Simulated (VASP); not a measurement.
# ZnSe (F-43m) in VASP: electric field gradients with PBE

Aim: the electric field gradients of ZnSe with PBE.

Everything below comes from runs of VASP 6.6.1. Logs are shortened: lines on timing, memory, paths and dates and some standing lists are left out, and cuts for length are marked.

## (1) The cell of the first run

Symmetry: F-43m, No. 216, cubic system. The conventional cell has a = 5.665 Å, b = 5.665 Å, c = 5.665 Å, α = 90.00°, β = 90.00°, γ = 90.00°. Within 3.2 Å of Zn (site symmetry -43m) lie 4 Se at 2.45 Å. Se (site symmetry -43m) has 4 Zn at 2.45 Å within 3.2 Å.

## (2) Electric field gradients, PBE

Contents of INCAR:

```
ALGO = Normal
EDIFF = 1E-8
ENCUT = 400
GGA = PE
GGA_COMPAT = False
ISIF = 2
ISMEAR = -1
LASPH = True
LCHARG = False
LEFG = True
LREAL = False
LWAVE = False
NBANDS = 16
NELM = 120
PREC = Accurate
SIGMA = 0.02
```

Contents of KPOINTS:

```
k-points
0
Gamma
  9 9 9
```

Contents of POSCAR:

```
ZnSe
1.0
    0.0000000000      2.8324425407      2.8324425407
    2.8324425407      0.0000000000      2.8324425407
    2.8324425407      2.8324425407      0.0000000000
Zn Se
1 1
Direct
    0.0000000000      0.0000000000      0.0000000000
    0.2500000000      0.2500000000      0.2500000000
```

Potentials or basis: VASP PAW PBE potentials, release 64 (Zn, Se).

Command:

```console
> cat potpaw_PBE.64/Zn/POTCAR potpaw_PBE.64/Se/POTCAR > POTCAR
> mpirun -np 1 vasp_std > vasp.out
```

OUTCAR:

```text
EDIFF = 1E-8
   ENCUT = 400
   GGA = PE
   ISIF = 2
   ISMEAR = -1
   LASPH = True
   LREAL = False
   NELM = 120
   PREC = Accurate

 ion  position               nearest neighbor table
   1  0.000  0.000  0.000-   2 2.45   2 2.45   2 2.45   2 2.45
   2  0.250  0.250  0.250-   1 2.45   1 2.45   1 2.45   1 2.45

  LATTYP: Found a face centered cubic cell.
 ALAT       =     5.6648850814

  Lattice vectors:

 A1 = (   0.0000000000,   2.8324425407,   2.8324425407)
 A2 = (   2.8324425407,   0.0000000000,   2.8324425407)
 A3 = (   2.8324425407,   2.8324425407,   0.0000000000)

Analysis of symmetry for initial positions (statically):
=====================================================================
 Subroutine PRICEL returns:
 Original cell was already a primitive cell.

 Routine SETGRP: Setting up the symmetry group for a
 face centered cubic supercell.

 Subroutine GETGRP returns: Found 24 space group operations
 (whereof 24 operations were pure point group operations)
 out of a pool of 48 trial point group operations.

The static configuration has the point symmetry T_d .

Analysis of symmetry for dynamics (positions and initial velocities):
=====================================================================
 Subroutine PRICEL returns:
 Original cell was already a primitive cell.

 Routine SETGRP: Setting up the symmetry group for a
 face centered cubic supercell.

 Subroutine GETGRP returns: Found 24 space group operations
 (whereof 24 operations were pure point group operations)
 out of a pool of 48 trial point group operations.

The dynamic configuration has the point symmetry T_d .

 Subroutine INISYM returns: Found 24 space group operations
 (whereof 24 operations are pure point group operations),
 and found     1 'primitive' translations

----------------------------------------------------------------------------------------

                                     Primitive cell

  volume of cell :      45.4478

  direct lattice vectors                    reciprocal lattice vectors
[... 121 lines left out ...]
 maximum number of plane-waves:       869
 NGX is ok and might be reduce to    28

 number of electron      18.0000014 magnetization

 Free energy of the ion-electron system (eV)
  ---------------------------------------------------
  ext. energy  EPLUGINS =         0.00000000
  ---------------------------------------------------
  free energy    TOTEN  =        -6.01827877 eV

  energy without entropy =       -6.01827877  energy(sigma->0) =       -6.01827877

 E-fermi :   2.0529     XC(G=0):  -9.3285

 val. band max:        1.6255147108   @ k =   0.0000   0.0000   0.0000
 cond. band min:       2.9208068166   @ k =   0.0000   0.0000   0.0000
 fundamental gap:      1.2952921058
 Fermi energy:         2.0529459582

 k-point     1 :       0.0000    0.0000    0.0000
  band No.  band energies     occupation
      1     -11.6435      2.00000
      2      -4.9227      2.00000
      3      -4.9227      2.00000
      4      -4.9227      2.00000
      5      -4.5512      2.00000
      6      -4.5512      2.00000
[... 433 lines left out ...]
      3      -4.6778      2.00000
      4      -4.6778      2.00000
      5      -4.5035      2.00000
      6      -4.4142      2.00000
[... 8 lines left out ...]
     15      15.4016      0.00000
     16      16.4866      0.00000

 [... further k-points ...]

------------------------ aborting loop because EDIFF is reached ----------------------------------------

  FORCE on cell =-STRESS in cart. coord.  units (eV):
  Direction    XX          YY          ZZ          XY          YZ          ZX
  --------------------------------------------------------------------------------------
  -------------------------------------------------------------------------------------
  Total        0.6245941      0.6245941      0.6245941      0.0000000      0.0000000      0.0000000
  in kB       22.0188745     22.0188745     22.0188745      0.0000000      0.0000000      0.0000000
  external PRESSURE =      22.0188745 kB  Pullay stress =       0.0000000 kB

 VOLUME and BASIS-vectors are now :
 -----------------------------------------------------------------------------
  energy-cutoff  :      400.00
  volume of cell :       45.45
      direct lattice vectors                 reciprocal lattice vectors
     0.000000000  2.832442541  2.832442541    -0.176526088  0.176526088  0.176526088
     2.832442541  0.000000000  2.832442541     0.176526088 -0.176526088  0.176526088
     2.832442541  2.832442541  0.000000000     0.176526088  0.176526088 -0.176526088

 POSITION                                       TOTAL-FORCE (eV/Angst)
 -----------------------------------------------------------------------------------
      0.00000      0.00000      0.00000        -0.000000     -0.000000     -0.000000
      1.41622      1.41622      1.41622         0.000000      0.000000      0.000000
 -----------------------------------------------------------------------------------
    total drift:                                0.000001      0.000001      0.000001

  FREE ENERGIE OF THE ION-ELECTRON SYSTEM (eV)
  ---------------------------------------------------
  free  energy   TOTEN  =        -6.0182787703 eV

  energy  without entropy=       -6.0182787703  energy(sigma->0) =       -6.01827877

 Electric field gradients (V/A^2)
---------------------------------------------------------------------
 ion       V_xx      V_yy      V_zz      V_xy      V_xz      V_yz
---------------------------------------------------------------------
   1       0.000     0.000     0.000    -0.004    -0.004    -0.004
   2       0.000     0.000    -0.000    -0.000    -0.000    -0.000
---------------------------------------------------------------------

 Electric field gradients after diagonalization (V/A^2)
 (convention: |V_zz| > |V_xx| > |V_yy|)
----------------------------------------------------------------------
 ion       V_xx      V_yy      V_zz     asymmetry (V_yy - V_xx)/ V_zz
----------------------------------------------------------------------
   1       0.004     0.004    -0.007       0.000
   2       0.000     0.000    -0.000       0.000
----------------------------------------------------------------------

           NMR quadrupolar parameters

 Cq : quadrupolar parameter    Cq=e*Q*V_zz/h
 eta: asymmetry parameters     (V_yy - V_xx)/ V_zz
 Q  : nuclear electric quadrupole moment in mb (millibarn)
----------------------------------------------------------------------
 ion       Cq(MHz)       eta       Q (mb)
----------------------------------------------------------------------
   1      -0.000       0.000       1.000
   2      -0.000       0.000       1.000
----------------------------------------------------------------------
```

Run time: 15 s. Hardware: 1 thread of Intel Xeon 8481C, shared host; peak memory 0.16 GiB.

Results:

* Free energy: -6.0183 eV
* Pressure: 2.2 GPa
* Band gap on the k mesh: 1.30 eV
* Largest electric field gradient by atom: under 0.05 V/Å² on every atom

Levels at points of the mesh, in eV from the valence-band top:
| k point | band 5 | band 6 | band 7 | band 8 | band 9 | band 10 | band 11 | band 12 | band 13 | band 14 |
| --- | --- | --- | --- | --- | --- | --- | --- | --- | --- | --- |
| (0.00, 0.00, 0.00) | -6.18 | -6.18 | 0.00 | 0.00 | 0.00 | 1.30 | 5.80 | 5.80 | 5.80 | 9.93 |
